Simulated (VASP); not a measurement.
# AlO2 (Pnma) in VASP: electric field gradients with r2SCAN

Aim: the electric field gradients of AlO2 with r2SCAN.

Program: VASP 6.6.1. These are calculated values, not measurements. Logs are shortened: lines on timing, memory, paths and dates and some standing lists are left out, and cuts for length are marked.

## Step 1: The cell of the first run

Symmetry: Pnma, No. 62, orthorhombic system. The conventional cell has a = 9.440 Å, b = 2.840 Å, c = 4.420 Å, α = 90.00°, β = 90.00°, γ = 90.00°. Within 2.5 Å of Al (site symmetry m) lie 6 O at 1.87 to 1.96 Å. Within 2.6 Å of O (site symmetry m) lie 3 Al at 1.87 to 1.88 Å and 2 O at 2.53 to 2.58 Å. Within 2.6 Å of O (site symmetry m) lie 3 Al at 1.95 to 1.96 Å and 4 O at 2.34 to 2.58 Å.

## Step 2: Electric field gradients, r2SCAN

File POSCAR:

```
AlO2
1.0
    9.4400000000      0.0000000000      0.0000000000
    0.0000000000      2.8400000000      0.0000000000
    0.0000000000      0.0000000000      4.4200000000
Al O
4 8
Direct
    0.1427888884      0.2500000000      0.9144363465
    0.8572111116      0.7500000000      0.0855636535
    0.3572111116      0.7500000000      0.4144363465
    0.6427888884      0.2500000000      0.5855636535
    0.8040939521      0.2500000000      0.3395444387
    0.1959060479      0.7500000000      0.6604555613
    0.6959060479      0.7500000000      0.8395444387
    0.3040939521      0.2500000000      0.1604555613
    0.9398865732      0.2500000000      0.8342114652
    0.0601134268      0.7500000000      0.1657885348
    0.5601134268      0.7500000000      0.3342114652
    0.4398865732      0.2500000000      0.6657885348
```

File INCAR.step1:

```
SYSTEM = AlO2
  PREC = Accurate
  ENCUT = 520
  ISMEAR = -1
  SIGMA = 0.05
  LREAL = .FALSE.
  LASPH = .TRUE.
  NELM = 100
  NBANDS = 42
  GGA = PE
  ALGO = Normal
  EDIFF = 1E-4
  LWAVE = .TRUE.
  LCHARG = .FALSE.
```

File INCAR.step2:

```
SYSTEM = AlO2
  PREC = Accurate
  ENCUT = 520
  EDIFF = 1E-8
  ISMEAR = -1
  SIGMA = 0.05
  LREAL = .FALSE.
  LASPH = .TRUE.
  NELM = 100
  ALGO = Normal
  ISIF = 2
  LWAVE = .FALSE.
  LCHARG = .FALSE.
  METAGGA = R2SCAN
  LMIXTAU = .TRUE.
  LEFG = .TRUE.
  NBANDS = 42
  ISTART = 1
```

File KPOINTS:

```
Automatic mesh
0
G
  4 12 8
  0 0 0
```

Potentials or basis: VASP PAW PBE potentials, release 64 (Al, O).

Started as:

```bash
$ cat potpaw_PBE.64/Al/POTCAR potpaw_PBE.64/O/POTCAR > POTCAR
$ cp INCAR.step1 INCAR
$ mpirun -np 1 vasp_std > vasp.out
$ cp INCAR.step2 INCAR
$ mpirun -np 1 vasp_std > vasp.out
```

OUTCAR:

```text
SYSTEM = AlO2
   PREC = Accurate
   ENCUT = 520
   EDIFF = 1E-8
   ISMEAR = -1
   LREAL = .FALSE.
   LASPH = .TRUE.
   NELM = 100
   ISIF = 2
   METAGGA = R2SCAN
   ISTART = 1

 ion  position               nearest neighbor table
   1  0.143  0.250  0.914-   8 1.87   6 1.88   6 1.88   9 1.95  10 1.96  10 1.96   2 3.14   2 3.14
                             3 3.32   3 3.32   3 3.32   3 3.32
   2  0.857  0.750  0.086-   7 1.87   5 1.88   5 1.88  10 1.95   9 1.96   9 1.96   1 3.14   1 3.14
                             4 3.32   4 3.32   4 3.32   4 3.32
   3  0.357  0.750  0.414-   6 1.87   8 1.88   8 1.88  11 1.95  12 1.96  12 1.96   4 3.14   4 3.14
                             1 3.32   1 3.32   1 3.32   1 3.32
   4  0.643  0.250  0.586-   5 1.87   7 1.88   7 1.88  12 1.95  11 1.96  11 1.96   3 3.14   3 3.14
                             2 3.32   2 3.32   2 3.32   2 3.32
   5  0.804  0.250  0.340-   4 1.87   2 1.88   2 1.88
   6  0.196  0.750  0.660-   3 1.87   1 1.88   1 1.88
   7  0.696  0.750  0.840-   2 1.87   4 1.88   4 1.88
   8  0.304  0.250  0.160-   1 1.87   3 1.88   3 1.88
   9  0.940  0.250  0.834-   1 1.95   2 1.96   2 1.96
  10  0.060  0.750  0.166-   2 1.95   1 1.96   1 1.96
  11  0.560  0.750  0.334-   3 1.95   4 1.96   4 1.96
  12  0.440  0.250  0.666-   4 1.95   3 1.96   3 1.96

  LATTYP: Found a simple orthorhombic cell.
 ALAT       =     2.8400000000
 B/A-ratio  =     1.5563380282
 C/A-ratio  =     3.3239436620

  Lattice vectors:

 A1 = (   0.0000000000,   2.8400000000,   0.0000000000)
 A2 = (   0.0000000000,   0.0000000000,   4.4200000000)
 A3 = (   9.4400000000,   0.0000000000,   0.0000000000)

Analysis of symmetry for initial positions (statically):
=====================================================================
 Subroutine PRICEL returns:
 Original cell was already a primitive cell.

 Routine SETGRP: Setting up the symmetry group for a
 simple orthorhombic supercell.

 Subroutine GETGRP returns: Found  8 space group operations
 (whereof  2 operations were pure point group operations)
 out of a pool of  8 trial point group operations.

The static configuration has the point symmetry S_2 .
 The point group associated with its full space group is D_2h.

Analysis of symmetry for dynamics (positions and initial velocities):
=====================================================================
 Subroutine PRICEL returns:
 Original cell was already a primitive cell.
[... 1280 lines left out ...]
     9.440000000  0.000000000  0.000000000     0.105932203  0.000000000  0.000000000
     0.000000000  2.840000000  0.000000000     0.000000000  0.352112676  0.000000000
     0.000000000  0.000000000  4.420000000     0.000000000  0.000000000  0.226244344

 POSITION                                       TOTAL-FORCE (eV/Angst)
 -----------------------------------------------------------------------------------
      1.34793      0.71000      4.04181         0.054164     -0.000000     -0.005980
      8.09207      2.13000      0.37819        -0.054164      0.000000      0.005980
      3.37207      2.13000      1.83181        -0.054164     -0.000000     -0.005980
      6.06793      0.71000      2.58819         0.054164      0.000000      0.005980
      7.59065      0.71000      1.50079        -0.081139      0.000000     -0.134115
      1.84935      2.13000      2.91921         0.081139      0.000000      0.134115
      6.56935      2.13000      3.71079         0.081139      0.000000     -0.134115
      2.87065      0.71000      0.70921        -0.081139      0.000000      0.134115
      8.87253      0.71000      3.68721         0.042630      0.000000      0.231292
      0.56747      2.13000      0.73279        -0.042630     -0.000000     -0.231292
      5.28747      2.13000      1.47721        -0.042630      0.000000      0.231292
      4.15253      0.71000      2.94279         0.042630     -0.000000     -0.231292
 -----------------------------------------------------------------------------------
    total drift:                                0.000000     -0.000000     -0.000000

  FREE ENERGIE OF THE ION-ELECTRON SYSTEM (eV)
  ---------------------------------------------------
  free  energy   TOTEN  =      -102.3216294990 eV

  energy  without entropy=     -102.2858270024  energy(sigma->0) =     -102.30372825

 Electric field gradients (V/A^2)
---------------------------------------------------------------------
 ion       V_xx      V_yy      V_zz      V_xy      V_xz      V_yz
---------------------------------------------------------------------
   1       0.376    -5.933     5.557    -0.000     0.948     0.000
   2       0.376    -5.933     5.557    -0.000     0.948     0.000
   3       0.376    -5.933     5.557    -0.000    -0.948     0.000
   4       0.376    -5.933     5.557    -0.000    -0.948    -0.000
   5       6.204   -32.461    26.257     0.000    22.252     0.000
   6       6.204   -32.461    26.257     0.000    22.252    -0.000
   7       6.204   -32.461    26.257     0.000   -22.252    -0.000
   8       6.204   -32.461    26.257     0.000   -22.252    -0.000
   9     -13.331   -77.435    90.766    -0.000   105.946     0.000
  10     -13.331   -77.435    90.766    -0.000   105.946    -0.000
  11     -13.331   -77.435    90.766    -0.000  -105.946     0.000
  12     -13.331   -77.435    90.766    -0.000  -105.946     0.000
---------------------------------------------------------------------

 Electric field gradients after diagonalization (V/A^2)
 (convention: |V_zz| > |V_xx| > |V_yy|)
----------------------------------------------------------------------
 ion       V_xx      V_yy      V_zz     asymmetry (V_yy - V_xx)/ V_zz
----------------------------------------------------------------------
   1       5.725     0.208    -5.933       0.930
   2       5.725     0.208    -5.933       0.930
   3       5.725     0.208    -5.933       0.930
   4       5.725     0.208    -5.933       0.930
   5     -32.461    -8.176    40.637       0.598
   6     -32.461    -8.176    40.637       0.598
   7     -32.461    -8.176    40.637       0.598
   8     -32.461    -8.176    40.637       0.598
   9     -79.323   -77.435   156.758       0.012
  10     -79.323   -77.435   156.758       0.012
  11     -79.323   -77.435   156.758       0.012
  12     -79.323   -77.435   156.758       0.012
----------------------------------------------------------------------

           NMR quadrupolar parameters

 Cq : quadrupolar parameter    Cq=e*Q*V_zz/h
 eta: asymmetry parameters     (V_yy - V_xx)/ V_zz
 Q  : nuclear electric quadrupole moment in mb (millibarn)
----------------------------------------------------------------------
 ion       Cq(MHz)       eta       Q (mb)
----------------------------------------------------------------------
   1      -0.014       0.930       1.000
   2      -0.014       0.930       1.000
   3      -0.014       0.930       1.000
   4      -0.014       0.930       1.000
   5       0.098       0.598       1.000
   6       0.098       0.598       1.000
   7       0.098       0.598       1.000
   8       0.098       0.598       1.000
   9       0.379       0.012       1.000
  10       0.379       0.012       1.000
  11       0.379       0.012       1.000
  12       0.379       0.012       1.000
----------------------------------------------------------------------
```

OUTCAR.step1:

```text
SYSTEM = AlO2
   PREC = Accurate
   ENCUT = 520
   ISMEAR = -1
   LREAL = .FALSE.
   LASPH = .TRUE.
   NELM = 100
[... 1346 lines left out ...]
      0.56747      2.13000      0.73279         0.000011     -0.000000      0.004819
      5.28747      2.13000      1.47721         0.000011      0.000000     -0.004819
      4.15253      0.71000      2.94279        -0.000011      0.000000      0.004819
 -----------------------------------------------------------------------------------
    total drift:                                0.000000     -0.000000     -0.000000

  FREE ENERGIE OF THE ION-ELECTRON SYSTEM (eV)
  ---------------------------------------------------
  free  energy   TOTEN  =       -79.8369124171 eV

  energy  without entropy=      -79.7929157207  energy(sigma->0) =      -79.81491407
```

OSZICAR.step1:

```text
N       E                     dE             d eps       ncg     rms          rms(c)
DAV:   1     0.298524073230E+03    0.29852E+03   -0.31975E+04  8820   0.135E+03
DAV:   2    -0.674645244195E+02   -0.36599E+03   -0.35825E+03 11104   0.294E+02
DAV:   3    -0.857610395295E+02   -0.18297E+02   -0.18093E+02 10880   0.669E+01
DAV:   4    -0.859500807704E+02   -0.18904E+00   -0.18884E+00 10712   0.768E+00
DAV:   5    -0.859528670667E+02   -0.27863E-02   -0.27856E-02 10680   0.921E-01    0.168E+01
DAV:   6    -0.814267388172E+02    0.45261E+01   -0.38486E+01 10268   0.288E+01    0.132E+01
DAV:   7    -0.804727978754E+02    0.95394E+00   -0.26027E+01 11734   0.189E+01    0.754E+00
DAV:   8    -0.798352873787E+02    0.63751E+00   -0.16283E+00 10380   0.725E+00    0.344E+00
DAV:   9    -0.799470725387E+02   -0.11179E+00   -0.19854E+00 10448   0.640E+00    0.349E+00
DAV:  10    -0.798319450695E+02    0.11513E+00   -0.88963E-01 11412   0.387E+00    0.535E-01
DAV:  11    -0.798495013807E+02   -0.17556E-01   -0.15046E-01 10500   0.158E+00    0.104E+00
DAV:  12    -0.798364744890E+02    0.13027E-01   -0.57672E-02 12240   0.999E-01    0.124E-01
DAV:  13    -0.798369773582E+02   -0.50287E-03   -0.51052E-03 10696   0.366E-01    0.101E-01
DAV:  14    -0.798369124171E+02    0.64941E-04   -0.17350E-04  6928   0.847E-02
   1 F= -.79836912E+02 E0= -.79814914E+02  d E =-.439967E-01
```

It took 19 min on 1 thread of Intel Xeon 6975P-C (Granite Rapids), shared host; peak memory 0.48 GiB.

What came out:

| Item | Value |
| --- | --- |
| Free energy | -102.3216 eV |
| Pressure | -9.1 GPa |
| Largest force | 0.235 eV/Å |
| Band gap on the k mesh | zero (bands 30 and 31 overlap by 0.29 eV) |
| Largest electric field gradient by atom | Al -5.9; O +40.6, +156.8 (each value once) V/Å² |

Forces in eV/Å, atoms in the order of the input:
```
Al   0.054  0.000 -0.006
Al  -0.054  0.000  0.006
Al  -0.054  0.000 -0.006
Al   0.054  0.000  0.006
O   -0.081  0.000 -0.134
O    0.081  0.000  0.134
O    0.081  0.000 -0.134
O   -0.081  0.000  0.134
O    0.043  0.000  0.231
O   -0.043  0.000 -0.231
O   -0.043  0.000  0.231
O    0.043  0.000 -0.231
```

Levels at points of the mesh, in eV from the Fermi level:
```
           k point  band 26  band 27  band 28  band 29  band 30  band 31  band 32  band 33  band 34  band 35
(0.00, 0.00, 0.00)    -0.99    -0.97    -0.38    -0.36     0.20     0.33     0.35     7.30     9.62    10.19
(0.50, 0.00, 0.00)    -1.01    -0.36    -0.36    -0.16    -0.16     0.28     0.28     8.16     8.16    10.70
(0.00, 0.50, 0.00)    -1.42    -1.27    -1.27    -0.31    -0.31     0.16     0.16    11.09    11.09    11.58
(0.50, 0.50, 0.00)    -1.48    -1.48    -1.48    -0.04    -0.04    -0.04    -0.04    11.59    11.59    11.59
(0.00, 0.00, 0.50)    -1.35    -0.66    -0.66    -0.38    -0.38     0.16     0.16     9.49     9.49    10.57
(0.50, 0.00, 0.50)    -1.28    -0.77    -0.77    -0.39    -0.39     0.20     0.20     9.91     9.91    10.10
(0.00, 0.50, 0.50)    -1.50    -0.78    -0.78    -0.51    -0.51     0.09     0.09    10.95    10.95    11.44
(0.50, 0.50, 0.50)    -1.18    -1.18    -1.18    -0.09    -0.09    -0.09    -0.09    11.37    11.37    11.37
```

Electric field gradients, principal values (V/Å²):
```
atom    least   middle  greatest (by size)
1 Al    0.208    5.725              -5.933
2 Al    0.208    5.725              -5.933
3 Al    0.208    5.725              -5.933
4 Al    0.208    5.725              -5.933
 5 O   -8.176  -32.461              40.637
 6 O   -8.176  -32.461              40.637
 7 O   -8.176  -32.461              40.637
 8 O   -8.176  -32.461              40.637
 9 O  -77.435  -79.323             156.758
10 O  -77.435  -79.323             156.758
11 O  -77.435  -79.323             156.758
12 O  -77.435  -79.323             156.758
```

Caveat: the stress differs along the axes, from -14 to -4 GPa; without QUAD_EFG the Cq values of the log hold for a quadrupole moment of 1 mb, not for the nuclei; the PAW data sets were made with another functional, which shifts forces and pressure a little.
